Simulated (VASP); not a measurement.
# Ba (Pm-3m) in VASP: notebook

Runs on Ba. Level: PBEsol. Tasks: single point, relaxation of cell and atoms.

Everything below comes from runs of VASP 6.6.1. Logs are shortened: lines on timing, memory, paths and dates and some standing lists are left out, and cuts for length are marked.

**1. The cell of the first run**

It takes space group Pm-3m (No. 221, cubic). The conventional cell has a = 3.381 Å, b = 3.381 Å, c = 3.381 Å, α = 90.00°, β = 90.00°, γ = 90.00°. Ba (site symmetry m-3m) has 6 Ba at 3.38 Å within 4.4 Å.

This isn't the form of Ba at room conditions, which is bcc.

**2. Single point, PBEsol**

The input, INCAR:

```
SYSTEM = Ba
ALGO = Normal
EDIFF = 1E-6
ENCUT = 500
GGA = PS
GGA_COMPAT = .False.
ISIF = 2
ISMEAR = -1
LASPH = .True.
LCHARG = .False.
LREAL = .False.
LWAVE = .False.
NBANDS = 11
NELM = 120
PREC = Accurate
SIGMA = 0.05
```

The input, KPOINTS:

```
k-points
0
Gamma
  11 11 11
  0 0 0
```

The input, POSCAR:

```
Ba
1.0
    3.3810076881      0.0000000000      0.0000000000
    0.0000000000      3.3810076881      0.0000000000
    0.0000000000      0.0000000000      3.3810076881
Ba
1
Direct
    0.0000000000      0.0000000000      0.0000000000
```

Potentials or basis: VASP PAW PBE potentials, release 64 (Ba_sv).

Launch:

```bash
> cat potpaw_PBE.64/Ba_sv/POTCAR > POTCAR
> mpirun -np 1 vasp_std > vasp.out
```

OUTCAR:

```text
SYSTEM = Ba
   EDIFF = 1E-6
   ENCUT = 500
   GGA = PS
   ISIF = 2
   ISMEAR = -1
   LASPH = .True.
   LREAL = .False.
   NELM = 120
   PREC = Accurate

 ion  position               nearest neighbor table
   1  0.000  0.000  0.000-

  LATTYP: Found a simple cubic cell.
 ALAT       =     3.3810076881

  Lattice vectors:

 A1 = (   3.3810076881,   0.0000000000,   0.0000000000)
 A2 = (   0.0000000000,   3.3810076881,   0.0000000000)
 A3 = (   0.0000000000,   0.0000000000,   3.3810076881)

Analysis of symmetry for initial positions (statically):
=====================================================================
 Subroutine PRICEL returns:
 Original cell was already a primitive cell.

 Routine SETGRP: Setting up the symmetry group for a
 simple cubic supercell.

 Subroutine GETGRP returns: Found 48 space group operations
 (whereof 48 operations were pure point group operations)
 out of a pool of 48 trial point group operations.

The static configuration has the point symmetry O_h .

Analysis of symmetry for dynamics (positions and initial velocities):
=====================================================================
 Subroutine PRICEL returns:
 Original cell was already a primitive cell.

 Routine SETGRP: Setting up the symmetry group for a
 simple cubic supercell.

 Subroutine GETGRP returns: Found 48 space group operations
 (whereof 48 operations were pure point group operations)
 out of a pool of 48 trial point group operations.

The dynamic configuration has the point symmetry O_h .

 Subroutine INISYM returns: Found 48 space group operations
 (whereof 48 operations are pure point group operations),
 and found     1 'primitive' translations

----------------------------------------------------------------------------------------

                                     Primitive cell

  volume of cell :      38.6490

  direct lattice vectors                    reciprocal lattice vectors
     3.381007688  0.000000000  0.000000000     0.295769810  0.000000000  0.000000000
     0.000000000  3.381007688  0.000000000     0.000000000  0.295769810  0.000000000
     0.000000000  0.000000000  3.381007688     0.000000000  0.000000000  0.295769810

  length of vectors
     3.381007688  3.381007688  3.381007688     0.295769810  0.295769810  0.295769810

  position of ions in fractional coordinates (direct lattice)
     0.000000000  0.000000000  0.000000000

  ion indices of the primitive-cell ions
   primitive index   ion index
                 1           1

----------------------------------------------------------------------------------------

 KPOINTS: k-points

Automatic generation of k-mesh.
 Grid dimensions read from file:
 generate k-points for:   11   11   11

 Generating k-lattice:

  Cartesian coordinates                     Fractional coordinates (reciprocal lattice)
     0.026888165  0.000000000  0.000000000     0.090909091  0.000000000  0.000000000
     0.000000000  0.026888165  0.000000000     0.000000000  0.090909091  0.000000000
     0.000000000  0.000000000  0.026888165     0.000000000  0.000000000  0.090909091

  Length of vectors
     0.026888165  0.026888165  0.026888165

  Shift w.r.t. Gamma in fractional coordinates (k-lattice)
     0.000000000  0.000000000  0.000000000

 Subroutine IBZKPT returns following result:
 ===========================================

 Found     56 irreducible k-points:

 Following reciprocal coordinates:
            Coordinates               Weight
  0.000000  0.000000  0.000000      1.000000
  0.090909  0.000000  0.000000      6.000000
  0.181818  0.000000  0.000000      6.000000
  0.272727  0.000000  0.000000      6.000000
  0.363636  0.000000  0.000000      6.000000
  0.454545  0.000000  0.000000      6.000000
[... 16 lines left out ...]
  0.181818  0.090909  0.090909     24.000000
  0.272727  0.090909  0.090909     24.000000
 [... further k-points ...]
   k-points           NKPTS =     56   k-points in BZ     NKDIM =     56   number of bands    NBANDS=     11
   number of dos      NEDOS =    301   number of ions     NIONS =      1
   total plane-waves  NPLWV =  21952
   dimension x,y,z NGX =    28 NGY =   28 NGZ =   28
   dimension x,y,z NGXF=    56 NGYF=   56 NGZF=   56
   ions per type =               1
   NGX,Y,Z   is equivalent  to a cutoff of  13.77, 13.77, 13.77 a.u.
   NGXF,Y,Z  is equivalent  to a cutoff of  27.54, 27.54, 27.54 a.u.
 SYSTEM =  Ba
   PREC   = accura    normal or accurate (medium, high low for compatibility)
   ISTART =      0    job   : 0-new  1-cont  2-samecut
   ICHARG =      2    charge: 1-file 2-atom 10-const
   ISPIN  =      1    spin polarized calculation?
   LNONCOLLINEAR =      F non collinear calculations
   LSORBIT =      F    spin-orbit coupling
   LASPH  =      T    aspherical Exc in radial PAW
   ENCUT  =  500.0 eV  36.75 Ry    6.06 a.u.   6.16  6.16  6.16*2*pi/ulx,y,z
   NELM   =    120;   NELMIN=  2; NELMDL= -5     # of ELM steps
   EDIFF  = 0.1E-05   stopping-criterion for ELM
   LREAL  =      F    real-space projection
   EDIFFG = 0.1E-04   stopping-criterion for IOM
   NSW    =      0    number of steps for IOM
   IBRION =     -1    ionic relax: 0-MD 1-quasi-New 2-CG
   NFREE  =      0    steps in history (QN), initial steepest desc. (CG)
   ISIF   =      2    stress and relaxation
   ISYM   =      2    0-nonsym 1-usesym 2-fastsym
   POTIM  = 0.5000    time-step for ionic-motion
   TEBEG  =    0.0;   TEEND  =   0.0 temperature during run
   PSTRESS=    0.0 pullay stress
   NELECT =      10.0000    total number of electrons
   NUPDOWN=      -1.0000    fix difference up-down
   EMIN   =  10.00;   EMAX   =-10.00  energy-range for DOS
   EFERMI =   0.00;   METHOD = LEGACY
   ISMEAR =    -1;   SIGMA  =   0.05  broadening in eV -4-tet -1-fermi 0-gaus
   EFERMI_NEDOS =   21; number of points for ismear=-14 and -15
   IALGO  =     38    algorithm
   IMIX   =      4    mixing-type and parameters
     AMIX     =   0.40;   BMIX     =  1.00
     AMIX_MAG =   1.60;   BMIX_MAG =  1.00
  volume/ion in A,a.u.               =      38.65       260.82
  Fermi-wavevector in a.u.,A,eV,Ry     =   1.043187  1.971337 14.806381  1.088238
  Thomas-Fermi vector in A             =   2.177885
   LORBIT       =      0    0 simple, 1 ext, 2 COOP (PROOUT), +10 PAW based schemes
   GGA     = PS    functional components
   LHFCALC =     F    Hartree Fock is set to
   AEXX    =    0.0000 exact exchange contribution
   IVDW    =     0    specifies the selected vdW correction
   LEPSILON=     F    determine dielectric tensor
   LRPA    =     F    only Hartree local field effects (RPA)
 non-spin polarized calculation
  energy-cutoff  :      500.00
  volume of cell :       38.65
 maximum number of plane-waves:       994
 NGX is ok and might be reduce to    28

 number of electron      10.0000000 magnetization

 number of electron       9.9999999 magnetization

 Free energy of the ion-electron system (eV)
  ---------------------------------------------------
  ext. energy  EPLUGINS =         0.00000000
  ---------------------------------------------------
  free energy    TOTEN  =        -1.58636509 eV

  energy without entropy =       -1.57428778  energy(sigma->0) =       -1.58032643

 E-fermi :   3.4824     XC(G=0):  -9.2627

 val. band max:        3.4817070167   @ k =   0.3636   0.1818   0.1818
 cond. band min:       3.5197307708   @ k =   0.4545   0.0909   0.0000
 fundamental gap:      0.0380237540
 Fermi energy:         3.4824035136

 k-point     1 :       0.0000    0.0000    0.0000
  band No.  band energies     occupation
      1     -25.4668      2.00000
      2      -9.4166      2.00000
      3      -9.4166      2.00000
      4      -9.4166      2.00000
      5       1.0517      2.00000
      6       2.9811      1.99991
      7       2.9811      1.99991
      8      11.1236      0.00000
      9      11.1236      0.00000
     10      11.1236      0.00000
     11      14.2061      0.00000

 k-point     2 :       0.0909    0.0000    0.0000
  band No.  band energies     occupation
      1     -25.4432      2.00000
      2      -9.6510      2.00000
      3      -9.3971      2.00000
      4      -9.3971      2.00000
      5       1.2630      2.00000
      6       3.0421      1.99970
      7       3.3021      1.94707
      8      10.4556      0.00000
      9      10.4556      0.00000
     10      11.1623      0.00000
     11      13.4329      0.00000

 k-point     3 :       0.1818    0.0000    0.0000
  band No.  band energies     occupation
      1     -25.3789      2.00000
      2     -10.2245      2.00000
      3      -9.3442      2.00000
      4      -9.3442      2.00000
      5       1.7296      2.00000
      6       3.2143      1.99065
      7       4.2311      0.00000
      8       9.2876      0.00000
      9       9.2876      0.00000
     10      11.2694      0.00000
     11      12.1796      0.00000

 k-point     4 :       0.2727    0.0000    0.0000
  band No.  band energies     occupation
      1     -25.2923      2.00000
      2     -10.8859      2.00000
      3      -9.2733      2.00000
      4      -9.2733      2.00000
      5       2.2764      2.00000
      6       3.4627      1.19430
      7       5.3710      0.00000
      8       8.2340      0.00000
      9       8.2340      0.00000
     10      11.4169      0.00000
     11      11.4538      0.00000
[... 239 lines left out ...]
 k-point    22 :       0.0909    0.0909    0.0909
  band No.  band energies     occupation
      1     -25.3962      2.00000
      2      -9.6398      2.00000
      3      -9.5939      2.00000
      4      -9.5939      2.00000
      5       1.7061      2.00000
      6       3.5337      0.52782
      7       3.5337      0.52782
      8       9.5516      0.00000
      9       9.9892      0.00000
     10       9.9892      0.00000
     11      14.6546      0.00000

 k-point    23 :       0.1818    0.0909    0.0909
  band No.  band energies     occupation
      1     -25.3322      2.00000
      2     -10.1783      2.00000
      3      -9.5648      2.00000
      4      -9.5382      2.00000
      5       2.1822      2.00000
      6       3.7001      0.02536
      7       4.4055      0.00000
      8       8.5864      0.00000
      9       8.7517      0.00000
     10      10.0493      0.00000
     11      13.3602      0.00000

 k-point    24 :       0.2727    0.0909    0.0909
  band No.  band energies     occupation
      1     -25.2460      2.00000
      2     -10.8331      2.00000
      3      -9.4884      2.00000
      4      -9.4637      2.00000
      5       2.7064      2.00000
      6       3.9436      0.00020
      7       5.3249      0.00000
      8       7.6379      0.00000
      9       8.0126      0.00000
     10      10.2330      0.00000
     11      12.4085      0.00000

 [... further k-points ...]

------------------------ aborting loop because EDIFF is reached ----------------------------------------

  FORCE on cell =-STRESS in cart. coord.  units (eV):
  Direction    XX          YY          ZZ          XY          YZ          ZX
  --------------------------------------------------------------------------------------
  -------------------------------------------------------------------------------------
  Total        1.4899238      1.4899238      1.4899238      0.0000000     -0.0000000      0.0000000
  in kB       61.7641049     61.7641049     61.7641049      0.0000000     -0.0000000      0.0000000
  external PRESSURE =      61.7641049 kB  Pullay stress =       0.0000000 kB

 VOLUME and BASIS-vectors are now :
 -----------------------------------------------------------------------------
  energy-cutoff  :      500.00
  volume of cell :       38.65
      direct lattice vectors                 reciprocal lattice vectors
     3.381007688  0.000000000  0.000000000     0.295769810  0.000000000  0.000000000
     0.000000000  3.381007688  0.000000000     0.000000000  0.295769810  0.000000000
     0.000000000  0.000000000  3.381007688     0.000000000  0.000000000  0.295769810

 POSITION                                       TOTAL-FORCE (eV/Angst)
 -----------------------------------------------------------------------------------
      0.00000      0.00000      0.00000         0.000000      0.000000      0.000000
 -----------------------------------------------------------------------------------
    total drift:                               -0.000000      0.000000     -0.000000

  FREE ENERGIE OF THE ION-ELECTRON SYSTEM (eV)
  ---------------------------------------------------
  free  energy   TOTEN  =        -1.5863650860 eV

  energy  without entropy=       -1.5742877754  energy(sigma->0) =       -1.58032643
```

Run time: 20 s. Hardware: 1 thread of Intel Xeon 8481C, shared host; peak memory 0.16 GiB.

Results:

* Free energy: -1.5864 eV
* Pressure: 6.2 GPa
* Band gap on the k mesh: zero (bands 5 and 6 overlap by 0.95 eV)

Caveat: the cell stands under pressure; the PAW data sets were made with another functional, which shifts forces and pressure a little; spin-orbit coupling is left out, which moves the levels of the heavy elements.

**3. Relaxation of cell and atoms, PBEsol, target pressure 5 GPa, at which the enthalpy is minimised**

This run uses another cell than the first one, of 69.43 Å³/atom.

The input, INCAR:

```
SYSTEM = Ba
  ALGO = Normal
  EDIFF = 1E-7
  EDIFFG = -0.01
  ENCUT = 500
  GGA = PS
  GGA_COMPAT = .FALSE.
  IBRION = 2
  ISIF = 3
  ISMEAR = -1
  LASPH = .TRUE.
  LCHARG = .FALSE.
  LREAL = .FALSE.
  LWAVE = .FALSE.
  NELM = 120
  NELMIN = 4
  NSW = 50
  PREC = Accurate
  PSTRESS = 50.0
  SIGMA = 0.05
```

The input, KPOINTS:

```
k-points
0
G
  11 11 11
  0 0 0
```

The input, POSCAR:

```
Ba
1.0
    4.1100000000      0.0000000000      0.0000000000
    0.0000000000      4.1100000000      0.0000000000
    0.0000000000      0.0000000000      4.1100000000
Ba
1
Direct
    0.0000000000      0.0000000000      0.0000000000
```

Potentials or basis: VASP PAW PBE potentials, release 64 (Ba_sv).

Launch:

```bash
> cat potpaw_PBE.64/Ba_sv/POTCAR > POTCAR
> mpirun -np 1 vasp_std > vasp.out
```

Run time: 3.8 min. Hardware: 1 thread of Intel Xeon (Emerald Rapids), shared host; peak memory 0.21 GiB.

Results (log left out):

* Free energy: -1.6483 eV
* Relaxed volume: 40.42 Å³/atom
* Relaxed cell: a = 3.432 Å, b = 3.432 Å, c = 3.432 Å, α = 90.00°, β = 90.00°, γ = 90.00°
* Space group after relaxing (to 0.1 Å): Pm-3m (No. 221)
* Energy change on relaxing (the run minimises the enthalpy): +149.7 meV/atom
* Ionic steps: 19
* Pressure after relaxing: 5.0 GPa
* Band gap on the k mesh: zero (bands 5 and 6 overlap by 0.75 eV)

Step by step:
```tsv
step	energy change (eV)	largest force (eV/Å)	pressure (GPa)	volume (Å³)
1	0.0000	0.0000	-1.19	69.43
2	0.0260	0.0000	2.64	45.81
3	0.1177	0.0000	4.38	41.52
4	0.1558	0.0000	5.12	40.23
5	0.1408	0.0000	4.83	40.72
6	0.1409	0.0000	4.83	40.71
7	0.1413	0.0000	4.84	40.70
8	0.1413	0.0000	4.84	40.70
9	0.1413	0.0000	4.84	40.70
10	0.1414	0.0000	4.84	40.70
11	0.1414	0.0000	4.85	40.70
12	0.1415	0.0000	4.84	40.69
13	0.1417	0.0000	4.84	40.69
14	0.1420	0.0000	4.85	40.67
15	0.1427	0.0000	4.87	40.65
16	0.1442	0.0000	4.89	40.60
17	0.1471	0.0000	4.95	40.51
18	0.1529	0.0000	5.06	40.32
19	0.1497	0.0000	5.00	40.42
```

Final structure:
```cif
data_structure
_symmetry_space_group_name_H-M 'P 1'
_symmetry_Int_Tables_number 1
_cell_length_a 3.4320
_cell_length_b 3.4320
_cell_length_c 3.4320
_cell_angle_alpha 90.000
_cell_angle_beta 90.000
_cell_angle_gamma 90.000
_cell_volume 40.42
loop_
_atom_site_label
_atom_site_type_symbol
_atom_site_fract_x
_atom_site_fract_y
_atom_site_fract_z
_atom_site_occupancy
Ba1 Ba 0.00000 0.00000 0.00000 1
```

Levels at points of the mesh, in eV from the Fermi level:
```tsv
k point	band 3	band 4	band 5	band 6	band 7	band 8
(0.00, 0.00, 0.00)	-12.99	-12.99	-2.46	-0.42	-0.42	7.34
```

Caveat: the cell is relaxed towards a set pressure, so the run minimises the enthalpy, not the energy; the volume moved by over 15 % at a fixed basis, so the end points are rough; the PAW data sets were made with another functional, which shifts forces and pressure a little; spin-orbit coupling is left out, which moves the levels of the heavy elements.

[end of part 1 of 2]

The gap in the log of VASP goes by the Fermi energy; the results here count the filled bands.